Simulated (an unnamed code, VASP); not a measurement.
Sn2TeO3 in VASP and in the unnamed code

```xyz
6
Lattice="3.5535 0.0000 0.0000 0.0000 3.5535 0.0000 0.0000 0.0000 11.2522" Properties=species:S:1:pos:R:3 pbc="T T T"
Sn    0.0000    0.0000    3.7520
Sn    0.0000    0.0000    7.5002
Te    0.0000    0.0000    0.0000
O     1.7767    1.7767    2.0110
O     1.7767    1.7767    5.6261
O     1.7767    1.7767    9.2412
```

Change from the starting cell: species swapped into the Pr3MgAl2 type (P4/mmm, No. 123).

Alike in both runs: task relaxation of cell and atoms; functional PBE; k mesh 6 × 6 × 2; occupations gaussian, width 0.1 eV; no spin polarisation.

```csv
,VASP,unnamed code
version,VASP 6.6.1,unnamed code
potentials or method,"VASP PAW PBE potentials, release 64 (Sn_d, Te, O), cutoff 600 eV","scalar-relativistic, plane waves, PAW"
valence electrons in the cell,52,62
```

```tsv
	VASP	unnamed code	unnamed code less VASP
gap on the k mesh at the Fermi level, each at its own relaxed structure (eV)	none	none	-
relaxed volume (Å³/atom)	19.30	18.97	-0.332
relaxed length of the cell vector where the two differ most in proportion (Å)	12.755	12.551	-0.2036
```

A gap of «none» marks a metal or a gap that the smearing closes. VASP's potentials hold 52 valence electrons a cell and the unnamed code's 62, so a difference there can come from the potentials and not from the codes.

Neither program's run includes spin-orbit coupling. Noted on VASP's run: the volume moved by over 15 %.

How long it took:

- unnamed code: 64 s of wall time on 1 thread of an Intel Xeon Gold 6455B (Sapphire Rapids), started by `dft run input.yaml --threads 1 --pin off --max-ram 2560MiB --backend cpu --events-out ev --progress --plain --runs-dir out`.

Each time is that of a single run on a host shared with other jobs, which can slow it. The unnamed code's time covers its whole relaxation, of 17 steps. The unnamed code was a development build. These times show the scale of the cost.
